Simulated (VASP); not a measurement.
## Hf2S: single point with PBEsol

Hf2S:

```xyz
6
Lattice="3.3743 0.0000 0.0000 -1.6871 2.9222 0.0000 0.0000 0.0000 11.7174" Properties=species:S:1:pos:R:3 pbc="T T T"
Hf    1.6871    0.9741   10.5435
Hf    0.0000    1.9481    4.6848
Hf    1.6871    0.9741    7.0327
Hf    0.0000    1.9481    1.1739
S     0.0000    0.0000    8.7881
S     0.0000    0.0000    2.9294
```

```yaml
Program: VASP 6.6.1
Task: single point
Functional: PBEsol
Potentials_or_basis: VASP PAW PBE potentials, release 64 (Hf_pv, S)
Cutoff: 520 eV
k_mesh: 18 × 18 × 4
Occupations: gaussian, width 0.1 eV
Spin: no spin polarisation
Dipole_correction: no
Further_INCAR_settings: ALGO = Normal; EDIFF = 1e-07; NBANDS = 35
```

```
Pressure               : -3.3 GPa
Largest force          : 0.198 eV/Å
Band gap on the k mesh : zero (bands 26 and 27 overlap by 0.94 eV)
```

Forces on the atoms (eV/Å):
```
Hf   0.000  0.000 -0.198
Hf   0.000  0.000 -0.198
Hf   0.000  0.000  0.198
Hf   0.000  0.000  0.198
S    0.000  0.000  0.000
S    0.000  0.000  0.000
```

Stress tensor (GPa, compression positive):
```
-3.46  0.00  0.00
 0.00 -3.46  0.00
 0.00  0.00 -2.95
```

Levels at points of the mesh, in eV from the Fermi level:
| k point | band 23 | band 24 | band 25 | band 26 | band 27 | band 28 | band 29 | band 30 |
| --- | --- | --- | --- | --- | --- | --- | --- | --- |
| (0.00, 0.00, 0.00) | -1.57 | -0.16 | -0.06 | 0.42 | 0.42 | 0.51 | 0.51 | 0.77 |
| (0.50, 0.00, 0.00) | -1.82 | -1.34 | -1.24 | -0.78 | -0.51 | 0.80 | 1.02 | 2.46 |
| (0.00, 0.00, 0.50) | -1.18 | -1.18 | 0.36 | 0.36 | 0.36 | 0.36 | 1.38 | 1.38 |
| (0.50, 0.00, 0.50) | -1.78 | -1.78 | -1.03 | -1.03 | 0.32 | 0.32 | 1.36 | 1.36 |

It took 14 min on 1 thread of Intel Xeon 8259CL, with other jobs on the host, peak memory 0.49 GiB.

Caveat: the cell stands under tension; the PAW data sets were made with another functional, which shifts forces and pressure a little; spin-orbit coupling is left out, which moves the levels of the heavy elements.
